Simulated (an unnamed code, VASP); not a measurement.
TlCl: VASP beside the unnamed code

```
Tl Cl
1.0
     3.83400    0.00000    0.00000
     0.00000    3.83400    0.00000
     0.00000    0.00000    3.94902
Tl Cl
1 1
Direct
  0.00000 0.00000 0.00000
  0.50000 0.50000 0.50000
```

Alike in both runs: task single point; functional PBE; k mesh 6 × 6 × 6; occupations fermi-dirac, width 0.05 eV; no spin polarisation.

|  | VASP | unnamed code |
| --- | --- | --- |
| version | VASP 6.6.1 | unnamed code |
| potentials or method | VASP PAW PBE potentials, release 64 (Tl_d, Cl), cutoff 500 eV | plane waves, PAW |
| valence electrons in the cell | 20 | 20 |

The unnamed code gave:

* pressure (GPa): 0.5
* traceless stress, the component that is largest in VASP (GPa): -0.53

Problem. What did VASP give for the same quantities?

Solution. Pressure (GPa): 0.4; traceless stress, the component that is largest in VASP (GPa): -0.53.

Spin-orbit coupling is off throughout.
